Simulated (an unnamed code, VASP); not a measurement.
Two plane-wave programs on Sn

File POSCAR:

```
Sn
1.0
    0.0000000000      3.1940341835      3.1940341835
    3.1940341835      0.0000000000      3.1940341835
    3.1940341835      3.1940341835      0.0000000000
Sn
2
Direct
    0.5000000000      0.5000000000      0.5000000000
    0.7500000000      0.7500000000      0.7500000000
```

INCAR.step1

```
SYSTEM = Sn
PREC     = Accurate       ! precision mode
ENCUT    = 520            ! plane-wave cutoff, eV
ISMEAR   = -1             ! smearing method
SIGMA    = 0.1            ! smearing width, eV
LREAL    = .False.        ! projectors in reciprocal space
LASPH    = .True.         ! aspherical terms in the spheres
NELM     = 80             ! most SCF steps
NBANDS   = 21             ! bands
GGA      = PE             ! functional
ALGO     = Normal         ! electronic algorithm
EDIFF    = 1E-4           ! SCF threshold, eV
LWAVE    = .True.         ! write WAVECAR
LCHARG   = .False.        ! write CHGCAR
```

The input INCAR.step2:

```
SYSTEM = Sn
PREC     = Accurate       ! precision mode
ENCUT    = 520            ! plane-wave cutoff, eV
EDIFF    = 1E-7           ! SCF threshold, eV
ISMEAR   = -1             ! smearing method
SIGMA    = 0.1            ! smearing width, eV
LREAL    = .False.        ! projectors in reciprocal space
LASPH    = .True.         ! aspherical terms in the spheres
NELM     = 80             ! most SCF steps
ALGO     = Normal         ! electronic algorithm
ISIF     = 2              ! what is computed and relaxed
LWAVE    = .False.        ! write WAVECAR
LCHARG   = .False.        ! write CHGCAR
METAGGA  = R2SCAN         ! meta-GGA
LMIXTAU  = .True.       
NBANDS   = 21             ! bands
ISTART   = 1
```

KPOINTS

```
Automatic mesh
0
Gamma
  14 14 14
  0 0 0
```

Input for the unnamed code:

```yaml
crystal:
  lattice:
    - [0.0, 3.1940341835, 3.1940341835]
    - [3.1940341835, 0.0, 3.1940341835]
    - [3.1940341835, 3.1940341835, 0.0]
  atoms:
    - { symbol: Sn, position: [0.5, 0.5, 0.5] }
    - { symbol: Sn, position: [0.75, 0.75, 0.75] }
hamiltonian:
  xc: r2scan
  pseudopotentials:
    kind: paw
    paw:
      Sn: "pseudopotentials/Sn.paw"
basis:
  ecutwfc: 500
  fft_grid_basis: typed
kpoints:
  mp_grid: { grid: [14, 14, 14], shift: [0, 0, 0] }
magnetization:
  spin_polarized: false
scf:
  occupations: { method: fermi_dirac, width: 0.1 }
output:
  stress: true
```

Alike in both runs: task single point; functional r2SCAN; k mesh 14 × 14 × 14; occupations fermi-dirac, width 0.1 eV; no spin polarisation.

|  | VASP | unnamed code |
| --- | --- | --- |
| version | VASP 6.6.1 | unnamed code |
| potentials or method | VASP PAW PBE potentials, release 64 (Sn_d) | plane waves (500 eV) with PAW, scalar-relativistic |
| plane-wave cutoff (eV) | 520 | 500 |
| valence electrons in the cell | 28 | 28 |

```tsv
	VASP	unnamed code	unnamed code less VASP
pressure (GPa)	4.3	4.3	+0.01
```

VASP's potentials were made for PBE, not for r2SCAN.
